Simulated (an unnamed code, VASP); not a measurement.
# PbO in VASP and in the unnamed code

File INCAR:

```
SYSTEM = PbO
  ALGO = Normal
  EDIFF = 1E-7
  ENCUT = 520
  GGA = PS
  ISIF = 2
  ISMEAR = 0
  LASPH = .TRUE.
  LCHARG = .FALSE.
  LREAL = .FALSE.
  LWAVE = .FALSE.
  NBANDS = 28
  NELM = 80
  PREC = Accurate
  SIGMA = 0.02
```

Contents of KPOINTS:

```
k-points
0
G
  10 10 8
  0 0 0
```

Contents of POSCAR:

```
PbO
1.0
    3.9881544320      0.0000000000      0.0000000000
    0.0000000000      3.9881544320      0.0000000000
    0.0000000000      0.0000000000      5.0850252434
Pb O
2 2
Direct
    0.0000000000      0.5000000000      0.2329192845
    0.5000000000      0.0000000000      0.7670807155
    0.0000000000      0.0000000000      0.0000000000
    0.5000000000      0.5000000000      0.0000000000
```

Input for the unnamed code:

```yaml
crystal:
  lattice:
    - [3.988154432, 0.0, 0.0]
    - [0.0, 3.988154432, 0.0]
    - [0.0, 0.0, 5.0850252434]
  atoms:
    - { symbol: Pb, position: [0.0, 0.5, 0.2329192845] }
    - { symbol: Pb, position: [0.5, 0.0, 0.7670807155] }
    - { symbol: O, position: [0.0, 0.0, 0.0] }
    - { symbol: O, position: [0.5, 0.5, 0.0] }
basis:
  ecutwfc: 420
kpoints:
  mp_grid: { grid: [10, 10, 8] }
hamiltonian:
  xc: pbesol
  pseudopotentials: { kind: paw, paw: { folder: soft_1 } }
scf:
  occupations: { method: gaussian, width: 0.02 }
output:
  forces: true
  stress: true
  eigenvalues: true
```

Alike in both runs: task single point; functional PBEsol; k mesh 10 × 10 × 8; occupations gaussian, width 0.02 eV; no spin polarisation.

```csv
,VASP,unnamed code
version,VASP 6.6.1,unnamed code
potentials or method,"VASP PAW PBE potentials, release 64 (Pb_d, O)","scalar-relativistic, plane waves, PAW"
plane-wave cutoff (eV),520,420
valence electrons in the cell,40,40
```

|  | VASP | unnamed code | unnamed code less VASP |
| --- | --- | --- | --- |
| gap on the k mesh at the Fermi level (eV) | 1.24 | 1.24 | -0.001 |
| least direct gap on the mesh (eV) | 2.20 | 2.21 | +0.015 |
| pressure (GPa) | 0.1 | 0.0 | -0.06 |
| rms of the force components (eV/Å) | 0.018 | 0.000 | -0.0175 |

VASP's potentials were made for PBE, not for PBEsol, and the unnamed code warns of the same on its side. Atom by atom the forces differ by 0.018 eV/Å (rms over components).

Spin-orbit coupling is off throughout.

Run times:

- unnamed code: 5.4 s of wall time on 2 threads of an Intel Xeon Platinum 8488C (Sapphire Rapids), started by `dft run input.yaml --threads 2 --pin off --max-ram 5120MiB --backend cpu --events-out ev --progress --plain --runs-dir out`.

Each run was timed once on a shared host, so it is rough. A time includes anything else that the run computed. The unnamed code was a development build.
